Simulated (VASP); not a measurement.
# Re (P6_3/mmc) in VASP: further runs, part 2 of 2

VASP 6.6.1. The steps go on from the part before.

**3. Relaxation of cell and atoms, PBEsol**

This run uses another cell than the first one, of 14.71 Å³/atom.

The input, INCAR:

```
SYSTEM = Re
ALGO     = Normal         ! electronic algorithm
EDIFF    = 1E-7           ! SCF threshold, eV
EDIFFG   = -0.01          ! ionic threshold
ENCUT    = 600            ! plane-wave cutoff, eV
GGA      = PS             ! functional
IBRION   = 2              ! ionic algorithm
ISIF     = 3              ! what is computed and relaxed
ISMEAR   = -1             ! smearing method
LASPH    = .True.         ! aspherical terms in the spheres
LCHARG   = .False.        ! write CHGCAR
LREAL    = .False.        ! projectors in reciprocal space
LWAVE    = .False.        ! write WAVECAR
NELM     = 100            ! most SCF steps
NSW      = 80             ! ionic steps
PREC     = Accurate       ! precision mode
SIGMA    = 0.02           ! smearing width, eV
```

The input, KPOINTS:

```
k-points
0
Gamma
  11 11 6
  0 0 0
```

The input, POSCAR:

```
Re
1.0
    2.7608000000      0.0000000000      0.0000000000
   -1.3804000000      2.3909229300      0.0000000000
    0.0000000000      0.0000000000      4.4582000000
Re
2
Direct
    0.3333333333      0.6666666667      0.2500000000
    0.6666666667      0.3333333333      0.7500000000
```

Potentials or basis: VASP PAW PBE potentials, release 64 (Re).

Command:

```
> cat potpaw_PBE.64/Re/POTCAR > POTCAR
> mpirun -np 1 vasp_std > vasp.out
```

OUTCAR:

```text
SYSTEM = Re
   EDIFF = 1E-7
   EDIFFG = -0.01
   ENCUT = 600
   GGA = PS
   IBRION = 2
   ISIF = 3
   ISMEAR = -1
   LASPH = .True.
   LREAL = .False.
   NELM = 100
   NSW = 80
   PREC = Accurate

 ion  position               nearest neighbor table
   1  0.333  0.667  0.250-   2 2.74   2 2.74   2 2.74   2 2.74   2 2.74   2 2.74
   2  0.667  0.333  0.750-   1 2.74   1 2.74   1 2.74   1 2.74   1 2.74   1 2.74

  LATTYP: Found a hexagonal cell.
 ALAT       =     2.7608000000
 C/A-ratio  =     1.6148217908

  Lattice vectors:

 A1 = (   2.7608000000,   0.0000000000,   0.0000000000)
 A2 = (  -1.3804000000,   2.3909229300,   0.0000000000)
 A3 = (   0.0000000000,   0.0000000000,   4.4582000000)

Analysis of symmetry for initial positions (statically):
=====================================================================
 Subroutine PRICEL returns:
 Original cell was already a primitive cell.

 Routine SETGRP: Setting up the symmetry group for a
 hexagonal supercell.

 Subroutine GETGRP returns: Found 24 space group operations
 (whereof 12 operations were pure point group operations)
 out of a pool of 24 trial point group operations.

The static configuration has the point symmetry D_3d.
 The point group associated with its full space group is D_6h.

Analysis of symmetry for dynamics (positions and initial velocities):
=====================================================================
 Subroutine PRICEL returns:
 Original cell was already a primitive cell.

 Routine SETGRP: Setting up the symmetry group for a
 hexagonal supercell.

 Subroutine GETGRP returns: Found 24 space group operations
 (whereof 12 operations were pure point group operations)
 out of a pool of 24 trial point group operations.

The dynamic configuration has the point symmetry D_3d.
 The point group associated with its full space group is D_6h.

 Subroutine INISYM returns: Found 24 space group operations
 (whereof 12 operations are pure point group operations),
 and found     1 'primitive' translations

[... 134 lines left out ...]

 number of electron      14.0000000 magnetization

 Free energy of the ion-electron system (eV)
  ---------------------------------------------------
  ext. energy  EPLUGINS =         0.00000000
  ---------------------------------------------------
  free energy    TOTEN  =       -26.73213550 eV

  energy without entropy =      -26.73060575  energy(sigma->0) =      -26.73137062

------------------------ aborting loop because EDIFF is reached ----------------------------------------

  FORCE on cell =-STRESS in cart. coord.  units (eV):
  Direction    XX          YY          ZZ          XY          YZ          ZX
  --------------------------------------------------------------------------------------
  -------------------------------------------------------------------------------------
  Total       -0.7390033     -0.7390033     -0.8863948      0.0000000      0.0000000      0.0000000
  in kB      -40.2343402    -40.2343401    -48.2589340      0.0000000      0.0000000      0.0000000
  external PRESSURE =     -42.9092048 kB  Pullay stress =       0.0000000 kB
[... 203 lines left out ...]
--------------------------------------- Ionic step        7  -------------------------------------------

 number of electron      14.0000000 magnetization

 Free energy of the ion-electron system (eV)
  ---------------------------------------------------
  ext. energy  EPLUGINS =         0.00000000
  ---------------------------------------------------
  free energy    TOTEN  =       -26.73654841 eV

  energy without entropy =      -26.73527532  energy(sigma->0) =      -26.73591186

 E-fermi :   7.8702     XC(G=0): -13.8800

 val. band max:        7.8385042676   @ k =   0.1818   0.0000   0.1667
 cond. band min:       7.9116966796   @ k =   0.3636   0.1818   0.3333
 fundamental gap:      0.0731924120
 Fermi energy:         7.8701884361

 k-point     1 :       0.0000    0.0000    0.0000
  band No.  band energies     occupation
      1      -2.1202      2.00000
      2       1.1333      2.00000
      3       6.2390      2.00000
      4       6.2390      2.00000
      5       6.2599      2.00000
      6       7.0982      2.00000
      7       7.0982      2.00000
      8       8.0294      0.00070
      9       8.0294      0.00070
     10       8.5071      0.00000
     11      11.2778      0.00000
[... 309 lines left out ...]
 k-point    24 :       0.1818    0.0909    0.1667
  band No.  band energies     occupation
      1       0.2260      2.00000
      2       2.8618      2.00000
      3       4.2393      2.00000
      4       4.5803      2.00000
      5       5.8752      2.00000
      6       6.5748      2.00000
      7       7.1894      2.00000
      8       8.1587      0.00000
      9       8.8775      0.00000
     10       9.2809      0.00000
     11      11.6976      0.00000

 [... further k-points ...]

------------------------ aborting loop because EDIFF is reached ----------------------------------------

  FORCE on cell =-STRESS in cart. coord.  units (eV):
  Direction    XX          YY          ZZ          XY          YZ          ZX
  --------------------------------------------------------------------------------------
  -------------------------------------------------------------------------------------
  Total        0.0158667      0.0158667      0.0175815      0.0000000      0.0000000      0.0000000
  in kB        0.8735289      0.8735289      0.9679352      0.0000000      0.0000000      0.0000000
  external PRESSURE =       0.9049977 kB  Pullay stress =       0.0000000 kB
[... 17 lines left out ...]
  FREE ENERGIE OF THE ION-ELECTRON SYSTEM (eV)
  ---------------------------------------------------
  free  energy   TOTEN  =       -26.7365484054 eV

  energy  without entropy=      -26.7352753192  energy(sigma->0) =      -26.73591186

 reached required accuracy - stopping structural energy minimisation
```

Run time: 54 s. Hardware: 1 thread of AMD EPYC 9R45 (Zen 5), shared host; peak memory 0.14 GiB.

Results:

| Quantity | Value |
| --- | --- |
| Free energy | -26.7365 eV |
| Relaxed volume | 14.55 Å³/atom |
| Relaxed cell | a = 2.752 Å, b = 2.752 Å, c = 4.438 Å, α = 90.00°, β = 90.00°, γ = 120.00° |
| Space group after relaxing (to 0.1 Å) | P6_3/mmc (No. 194) |
| Energy gained by relaxing | 2.2 meV/atom |
| Ionic steps | 7 |
| Pressure after relaxing | 0.1 GPa |
| Band gap on the k mesh | zero (bands 7 and 8 overlap by 3.13 eV) |

The path:
| step | energy change (eV) | largest force (eV/Å) | pressure (GPa) | volume (Å³) |
| --- | --- | --- | --- | --- |
| 1 | 0.0000 | 0.0000 | -4.29 | 29.43 |
| 2 | 0.0784 | 0.0000 | 20.81 | 27.78 |
| 3 | -0.0044 | 0.0000 | -0.07 | 29.11 |
| 4 | -0.0044 | 0.0000 | -0.02 | 29.11 |
| 5 | -0.0044 | 0.0000 | 0.08 | 29.10 |
| 6 | -0.0044 | 0.0000 | 0.07 | 29.10 |
| 7 | -0.0044 | 0.0000 | 0.09 | 29.10 |

Final structure:
```xyz
2
Lattice="2.7518 0.0000 0.0000 -1.3759 2.3831 0.0000 0.0000 0.0000 4.4376" Properties=species:S:1:pos:R:3 pbc="T T T"
Re    0.0000    1.5888    1.1094
Re    1.3759    0.7944    3.3282
```

Levels at points of the mesh, in eV from the Fermi level:
| k point | band 4 | band 5 | band 6 | band 7 | band 8 | band 9 | band 10 | band 11 |
| --- | --- | --- | --- | --- | --- | --- | --- | --- |
| (0.00, 0.00, 0.00) | -1.63 | -1.61 | -0.77 | -0.77 | 0.16 | 0.16 | 0.64 | 3.41 |
| (0.00, 0.00, 0.50) | -2.43 | -1.77 | -1.77 | -1.77 | -1.77 | 2.58 | 2.58 | 2.58 |

Caveat: the PAW data sets were made with another functional, which shifts forces and pressure a little; spin-orbit coupling is left out, which moves the levels of the heavy elements.

The gap in the log of VASP goes by the Fermi energy; the results here count the filled bands.